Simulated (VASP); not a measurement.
# Si4Sn (Cmmm) in VASP: single point with PBE

Aim: the single point of Si4Sn with PBE.

Everything below comes from runs of VASP 6.6.1. Logs are shortened: lines on timing, memory, paths and dates and some standing lists are left out, and cuts for length are marked.

## 1. The cell of the first run

The typed cell holds 5 atoms: a = 4.971 Å, b = 4.971 Å, c = 4.480 Å, α = 90.00°, β = 90.00°, γ = 90.05°.

The cell was generated, and may not be a known phase.

## 2. Single point, PBE

INCAR

```
PREC     = Accurate       # precision mode
ENCUT    = 500            # plane-wave cutoff, eV
EDIFF    = 1E-6           # SCF threshold, eV
ISMEAR   = 0              # smearing method
SIGMA    = 0.2            # smearing width, eV
LREAL    = False          # projectors in reciprocal space
LASPH    = True           # aspherical terms in the spheres
NELM     = 120            # most SCF steps
ALGO     = Normal         # electronic algorithm
ISIF     = 2              # what is computed and relaxed
LWAVE    = False          # write WAVECAR
LCHARG   = False          # write CHGCAR
GGA      = PE             # functional
NBANDS   = 23             # bands
GGA_COMPAT= False
```

KPOINTS

```
Automatic mesh
0
Gamma
  4 4 3
```

POSCAR

```
Si4Sn
1.0
    3.5134249379     -3.5166935542      0.0000000000
    3.5134249379      3.5166935542      0.0000000000
    0.0000000000      0.0000000000      4.4804334522
Si Sn
4 1
Direct
    0.2591355793      0.7408644207      0.0000000000
    0.7408644207      0.2591355793      0.0000000000
    0.7413502345      0.7413502345      0.0000000000
    0.2586497655      0.2586497655      0.0000000000
    0.0000000000      0.0000000000      0.5000000000
```

Potentials or basis: VASP PAW PBE potentials, release 64 (Si, Sn_d).

Launch:

```console
$ cat potpaw_PBE.64/Si/POTCAR potpaw_PBE.64/Sn_d/POTCAR > POTCAR
$ mpirun -np 1 vasp_std > vasp.out
```

OUTCAR:

```text
PREC = Accurate
   ENCUT = 500
   EDIFF = 1E-6
   ISMEAR = 0
   LREAL = False
   LASPH = True
   NELM = 120
   ISIF = 2
   GGA = PE

 ion  position               nearest neighbor table
   1  0.259  0.741  0.000-   3 2.40   4 2.40   4 2.57   3 2.57   5 2.89   5 2.89
   2  0.741  0.259  0.000-   3 2.40   4 2.40   4 2.57   3 2.57   5 2.89   5 2.89
   3  0.741  0.741  0.000-   1 2.40   2 2.40   1 2.57   2 2.57   5 2.88   5 2.88
   4  0.259  0.259  0.000-   1 2.40   2 2.40   1 2.57   2 2.57   5 2.88   5 2.88
   5  0.000  0.000  0.500-   3 2.88   4 2.88   3 2.88   4 2.88   1 2.89   2 2.89   1 2.89   2 2.89

  LATTYP: Found a base centered orthorhombic cell.
 ALAT       =     7.0268498758
 B/A-ratio  =     1.0009303219
 C/A-ratio  =     0.6376162194

  Lattice vectors:

 A1 = (   3.5134249379,  -3.5166935542,   0.0000000000)
 A2 = (   3.5134249379,   3.5166935542,   0.0000000000)
 A3 = (   0.0000000000,   0.0000000000,   4.4804334522)

Analysis of symmetry for initial positions (statically):
=====================================================================
 Subroutine PRICEL returns:
 Original cell was already a primitive cell.

 Routine SETGRP: Setting up the symmetry group for a
 base centered orthorhombic supercell.

 Subroutine GETGRP returns: Found  8 space group operations
 (whereof  8 operations were pure point group operations)
 out of a pool of  8 trial point group operations.

The static configuration has the point symmetry D_2h.

Analysis of symmetry for dynamics (positions and initial velocities):
=====================================================================
 Subroutine PRICEL returns:
 Original cell was already a primitive cell.

 Routine SETGRP: Setting up the symmetry group for a
 base centered orthorhombic supercell.

 Subroutine GETGRP returns: Found  8 space group operations
 (whereof  8 operations were pure point group operations)
 out of a pool of  8 trial point group operations.

The dynamic configuration has the point symmetry D_2h.

 Subroutine INISYM returns: Found  8 space group operations
 (whereof  8 operations are pure point group operations),
 and found     1 'primitive' translations

----------------------------------------------------------------------------------------

                                     Primitive cell

  volume of cell :     110.7172

  direct lattice vectors                    reciprocal lattice vectors
     3.513424938 -3.516693554  0.000000000     0.142311280 -0.142179008  0.000000000
     3.513424938  3.516693554  0.000000000     0.142311280  0.142179008  0.000000000
     0.000000000  0.000000000  4.480433452     0.000000000  0.000000000  0.223192691

  length of vectors
     4.971044996  4.971044996  4.480433452     0.201165033  0.201165033  0.223192691

  position of ions in fractional coordinates (direct lattice)
     0.259135579  0.740864421  0.000000000
     0.740864421  0.259135579  0.000000000
     0.741350234  0.741350234  0.000000000
     0.258649766  0.258649766  0.000000000
     0.000000000  0.000000000  0.500000000

  ion indices of the primitive-cell ions
   primitive index   ion index
                 1           1
                 2           2
                 3           3
                 4           4
                 5           5

----------------------------------------------------------------------------------------

 KPOINTS: Automatic mesh

Automatic generation of k-mesh.
 Grid dimensions read from file:
 generate k-points for:    4    4    3

 Generating k-lattice:

  Cartesian coordinates                     Fractional coordinates (reciprocal lattice)
     0.035577820 -0.035544752  0.000000000     0.250000000 -0.000000000  0.000000000
     0.035577820  0.035544752  0.000000000    -0.000000000  0.250000000  0.000000000
     0.000000000  0.000000000  0.074397564     0.000000000  0.000000000  0.333333333

  Length of vectors
     0.050291258  0.050291258  0.074397564

  Shift w.r.t. Gamma in fractional coordinates (k-lattice)
     0.000000000  0.000000000  0.000000000

 Subroutine IBZKPT returns following result:
 ===========================================

 Found     14 irreducible k-points:

 Following reciprocal coordinates:
            Coordinates               Weight
  0.000000  0.000000  0.000000      1.000000
  0.250000  0.000000  0.000000      4.000000
  0.500000  0.000000  0.000000      2.000000
  0.250000  0.250000  0.000000      2.000000
  0.500000  0.250000  0.000000      4.000000
 -0.250000  0.250000  0.000000      2.000000
  0.500000  0.500000  0.000000      1.000000
  0.000000  0.000000  0.333333      2.000000
  0.250000  0.000000  0.333333      8.000000
  0.500000  0.000000  0.333333      4.000000
  0.250000  0.250000  0.333333      4.000000
  0.500000  0.250000  0.333333      8.000000
 -0.250000  0.250000  0.333333      4.000000
  0.500000  0.500000  0.333333      2.000000
   k-points           NKPTS =     14   k-points in BZ     NKDIM =     14   number of bands    NBANDS=     23
   number of dos      NEDOS =    301   number of ions     NIONS =      5
   total plane-waves  NPLWV =  46656
   dimension x,y,z NGX =    36 NGY =   36 NGZ =   36
   dimension x,y,z NGXF=    72 NGYF=   72 NGZF=   72
   ions per type =               4   1
   NGX,Y,Z   is equivalent  to a cutoff of  12.04, 12.04, 13.36 a.u.
   NGXF,Y,Z  is equivalent  to a cutoff of  24.08, 24.08, 26.72 a.u.
 SYSTEM =  unknown system
   PREC   = accura    normal or accurate (medium, high low for compatibility)
   ISTART =      0    job   : 0-new  1-cont  2-samecut
   ICHARG =      2    charge: 1-file 2-atom 10-const
   ISPIN  =      1    spin polarized calculation?
   LNONCOLLINEAR =      F non collinear calculations
   LSORBIT =      F    spin-orbit coupling
   LASPH  =      T    aspherical Exc in radial PAW
   ENCUT  =  500.0 eV  36.75 Ry    6.06 a.u.   9.06  9.06  8.17*2*pi/ulx,y,z
   NELM   =    120;   NELMIN=  2; NELMDL= -5     # of ELM steps
   EDIFF  = 0.1E-05   stopping-criterion for ELM
   LREAL  =      F    real-space projection
   EDIFFG = 0.1E-04   stopping-criterion for IOM
   NSW    =      0    number of steps for IOM
   IBRION =     -1    ionic relax: 0-MD 1-quasi-New 2-CG
   NFREE  =      0    steps in history (QN), initial steepest desc. (CG)
   ISIF   =      2    stress and relaxation
   ISYM   =      2    0-nonsym 1-usesym 2-fastsym
   POTIM  = 0.5000    time-step for ionic-motion
   TEBEG  =    0.0;   TEEND  =   0.0 temperature during run
   PSTRESS=    0.0 pullay stress
   NELECT =      30.0000    total number of electrons
   NUPDOWN=      -1.0000    fix difference up-down
   EMIN   =  10.00;   EMAX   =-10.00  energy-range for DOS
   EFERMI =   0.00;   METHOD = LEGACY
   ISMEAR =     0;   SIGMA  =   0.20  broadening in eV -4-tet -1-fermi 0-gaus
   EFERMI_NEDOS =   21; number of points for ismear=-14 and -15
   IALGO  =     38    algorithm
   IMIX   =      4    mixing-type and parameters
     AMIX     =   0.40;   BMIX     =  1.00
     AMIX_MAG =   1.60;   BMIX_MAG =  1.00
  volume/ion in A,a.u.               =      22.14       149.43
  Fermi-wavevector in a.u.,A,eV,Ry     =   1.059360  2.001900 15.269047  1.122243
  Thomas-Fermi vector in A             =   2.194702
   LORBIT       =      0    0 simple, 1 ext, 2 COOP (PROOUT), +10 PAW based schemes
   GGA     = PE    functional components
   LHFCALC =     F    Hartree Fock is set to
   AEXX    =    0.0000 exact exchange contribution
   IVDW    =     0    specifies the selected vdW correction
   LEPSILON=     F    determine dielectric tensor
   LRPA    =     F    only Hartree local field effects (RPA)
 non-spin polarized calculation
 Gauss-broadening in eV      SIGMA  =   0.20
  energy-cutoff  :      500.00
  volume of cell :      110.72
 maximum number of plane-waves:      2848
   NGX = 19   NGY = 19   NGZ = 17

 number of electron      29.9999993 magnetization

 Free energy of the ion-electron system (eV)
  ---------------------------------------------------
  ext. energy  EPLUGINS =         0.00000000
  ---------------------------------------------------
  free energy    TOTEN  =       -23.21301049 eV

  energy without entropy =      -23.19509616  energy(sigma->0) =      -23.20405333

 E-fermi :   6.3803     XC(G=0):  -9.4697

 val. band max:        6.3572083731   @ k =  -0.2500   0.2500   0.0000
 cond. band min:       6.5553972391   @ k =   0.5000   0.0000   0.3333
 fundamental gap:      0.1981888660
 Fermi energy:         6.3803274875

 k-point     1 :       0.0000    0.0000    0.0000
  band No.  band energies     occupation
      1     -15.3513      2.00000
      2     -15.3412      2.00000
      3     -15.3411      2.00000
      4     -15.3063      2.00000
      5     -15.2984      2.00000
      6      -6.2439      2.00000
[... 15 lines left out ...]
     22      10.7779      0.00000
     23      11.0681      0.00000

 k-point     2 :       0.2500    0.0000    0.0000
  band No.  band energies     occupation
      1     -15.3511      2.00000
      2     -15.3416      2.00000
      3     -15.3411      2.00000
      4     -15.3067      2.00000
      5     -15.2976      2.00000
      6      -5.9028      2.00000
[... 15 lines left out ...]
     22       9.9400      0.00000
     23      11.0386      0.00000

 k-point     3 :       0.5000    0.0000    0.0000
  band No.  band energies     occupation
      1     -15.3509      2.00000
      2     -15.3420      2.00000
      3     -15.3411      2.00000
      4     -15.3070      2.00000
      5     -15.2968      2.00000
      6      -5.1792      2.00000
[... 15 lines left out ...]
     22      10.6220      0.00000
     23      11.9154      0.00000
[... 235 lines left out ...]
 k-point    13 :      -0.2500    0.2500    0.3333
  band No.  band energies     occupation
      1     -15.3471      2.00000
      2     -15.3470      2.00000
      3     -15.3360      2.00000
      4     -15.3064      2.00000
      5     -15.2964      2.00000
      6      -5.1209      2.00000
[... 15 lines left out ...]
     22      11.5634      0.00000
     23      11.6722      0.00000

 k-point    14 :       0.5000    0.5000    0.3333
  band No.  band energies     occupation
      1     -15.3477      2.00000
      2     -15.3476      2.00000
      3     -15.3356      2.00000
      4     -15.3071      2.00000
      5     -15.2948      2.00000
      6      -3.6398      2.00000
[... 15 lines left out ...]
     22      10.1700      0.00000
     23      11.6176      0.00000

------------------------ aborting loop because EDIFF is reached ----------------------------------------

  FORCE on cell =-STRESS in cart. coord.  units (eV):
  Direction    XX          YY          ZZ          XY          YZ          ZX
  --------------------------------------------------------------------------------------
  -------------------------------------------------------------------------------------
  Total        0.1883799      0.0656514     -0.0288926      0.0000000      0.0000000      0.0000000
  in kB        2.7260250      0.9500342     -0.4181023      0.0000000      0.0000000      0.0000000
  external PRESSURE =       1.0859856 kB  Pullay stress =       0.0000000 kB

 VOLUME and BASIS-vectors are now :
 -----------------------------------------------------------------------------
  energy-cutoff  :      500.00
  volume of cell :      110.72
      direct lattice vectors                 reciprocal lattice vectors
     3.513424938 -3.516693554  0.000000000     0.142311280 -0.142179008  0.000000000
     3.513424938  3.516693554  0.000000000     0.142311280  0.142179008  0.000000000
     0.000000000  0.000000000  4.480433452     0.000000000  0.000000000  0.223192691

 POSITION                                       TOTAL-FORCE (eV/Angst)
 -----------------------------------------------------------------------------------
      3.51342      1.69409      0.00000         0.000000      0.004641      0.000000
      3.51342     -1.69409      0.00000         0.000000     -0.004641     -0.000000
      5.20936      0.00000      0.00000        -0.005317     -0.000000     -0.000000
      1.81749      0.00000      0.00000         0.005317     -0.000000      0.000000
      0.00000      0.00000      2.24022         0.000000     -0.000000     -0.000000
 -----------------------------------------------------------------------------------
    total drift:                               -0.000000      0.000000      0.000000

  FREE ENERGIE OF THE ION-ELECTRON SYSTEM (eV)
  ---------------------------------------------------
  free  energy   TOTEN  =       -23.2130104935 eV

  energy  without entropy=      -23.1950961605  energy(sigma->0) =      -23.20405333
```

It took 24 s on 1 thread of Intel Xeon 8481C, shared host; peak memory 0.21 GiB.

What came out:

```
Free energy            : -23.2130 eV
Pressure               : 0.1 GPa
Largest force          : 0.005 eV/Å
Band gap on the k mesh : zero (bands 15 and 16 overlap by 1.52 eV)
```

Forces on the atoms (eV/Å):
```
Si   0.000  0.005  0.000
Si   0.000 -0.005  0.000
Si  -0.005  0.000  0.000
Si   0.005  0.000  0.000
Sn   0.000  0.000  0.000
```

Stress tensor (GPa, compression positive):
```
 0.27  0.00  0.00
 0.00  0.10  0.00
 0.00  0.00 -0.04
```

Caveat: the k points lie up to 0.47 Å⁻¹ apart, too coarse for converged energies and pressures of a metal; spin-orbit coupling is left out, which moves the levels of the heavy elements.

The gap in the log of VASP goes by the Fermi energy; the results here count the filled bands.